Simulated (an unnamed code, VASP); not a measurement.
Two plane-wave programs on NaCu2HgS4

Contents of INCAR:

```
PREC = Accurate
ENCUT = 520
EDIFF = 1E-6
ISMEAR = 1
SIGMA = 0.0368
LREAL = Auto
LASPH = True
NELM = 60
ALGO = Normal
ISIF = 2
LWAVE = False
LCHARG = True
GGA = PE
LELF = True
LVHAR = True
NBANDS = 79
```

KPOINTS

```
regular mesh
0
Gamma
  4 5 5
```

Contents of POSCAR:

```
NaCu2HgS4
1.0
   -7.4717860000      0.0000000000      0.0000000000
    0.0000000000      0.0000000000      5.5710510000
    0.0000000000      9.2378360000      2.7855260000
Hg Cu S Na
2 4 8 2
Direct
    0.7500000000      0.8638000000      0.7756000000
    0.2500000000      0.6394000000      0.2244000000
    0.7500000000      0.3578000000      0.7884000000
    0.2500000000      0.1462000000      0.2116000000
    0.5000000000      0.7280000000      0.0000000000
    0.0000000000      0.7280000000      0.0000000000
    0.7500000000      0.9936000000      0.9860000000
    0.2500000000      0.9796000000      0.0140000000
    0.4995000000      0.6160000000      0.7842000000
    0.5005000000      0.4002000000      0.2158000000
    0.0005000000      0.6160000000      0.7842000000
    0.9995000000      0.4002000000      0.2158000000
    0.7500000000      0.2150000000      0.5802000000
    0.2500000000      0.7952000000      0.4198000000
    0.7500000000      0.8259000000      0.3614000000
    0.2500000000      0.1873000000      0.6386000000
```

Input for the unnamed code:

```yaml
crystal:
  lattice:
    - [-7.471786, 0.0, 0.0]
    - [0.0, 0.0, 5.571051]
    - [0.0, 9.237836, 2.785526]
  atoms:
    - { symbol: Hg, position: [0.75, 0.8638, 0.7756] }
    - { symbol: Hg, position: [0.25, 0.6394, 0.2244] }
    - { symbol: Cu, position: [0.75, 0.3578, 0.7884] }
    - { symbol: Cu, position: [0.25, 0.1462, 0.2116] }
    - { symbol: Cu, position: [0.5, 0.728, 0.0] }
    - { symbol: Cu, position: [0.0, 0.728, 0.0] }
    - { symbol: S, position: [0.75, 0.9936, 0.986] }
    - { symbol: S, position: [0.25, 0.9796, 0.014] }
    - { symbol: S, position: [0.4995, 0.616, 0.7842] }
    - { symbol: S, position: [0.5005, 0.4002, 0.2158] }
    - { symbol: S, position: [0.0005, 0.616, 0.7842] }
    - { symbol: S, position: [0.9995, 0.4002, 0.2158] }
    - { symbol: S, position: [0.75, 0.215, 0.5802] }
    - { symbol: S, position: [0.25, 0.7952, 0.4198] }
    - { symbol: Na, position: [0.75, 0.8259, 0.3614] }
    - { symbol: Na, position: [0.25, 0.1873, 0.6386] }
  symmetry: { tolerance: 0.0003 }
kpoints:
  mp_grid: { grid: [4, 5, 5], shift: [0, 0, 0] }
magnetization:
  spin_polarized: false
scf:
  occupations: { method: methfessel_paxton, width: 0.0368 }
  lower_state_search: "off"
  max_iter: 200
hamiltonian:
  pseudopotentials: { kind: paw }
  xc: pbe
basis:
  ecutwfc: 420
  fft_grid_basis: typed
output:
  forces: true
  stress: true
  eigenvalues: true
  populations: true
  elf: true
  write_potential: true
  volumetric_format: npy
  dos:
    e_range: [-12, 8]
    de: 0.05
    projected: { site_lists: { Cu: [Cu], Hg: [Hg], Na: [Na], S: [S] } }
checkpoint:
  read: saved_state
```

Alike in both runs: task single point; functional PBE; k mesh 4 × 5 × 5; occupations methfessel-paxton of order 1, width 0.0368 eV; no spin polarisation.

```csv
,VASP,unnamed code
version,VASP 6.6.1,unnamed code
potentials or method,"VASP PAW PBE potentials, release 64 (Hg, Cu, S, Na_pv)",PAW plane waves
plane-wave cutoff (eV),520,420
valence electrons in the cell,130,182
```

|  | VASP | unnamed code | unnamed code less VASP |
| --- | --- | --- | --- |
| pressure (GPa) | 5.1 | 4.8 | -0.30 |
| traceless stress, the component that is largest in VASP (GPa) | 0.61 | 0.58 | -0.034 |
| rms of the force components (eV/Å) | 1.128 | 1.095 | -0.0334 |

Atom by atom the forces differ by 0.037 eV/Å (rms over components). With one functional, cell and mesh, what is left measures potentials, basis and numerics. VASP's potentials hold 130 valence electrons a cell and the unnamed code's 182, so a difference there can come from the potentials and not from the codes.

Neither program's run includes spin-orbit coupling.
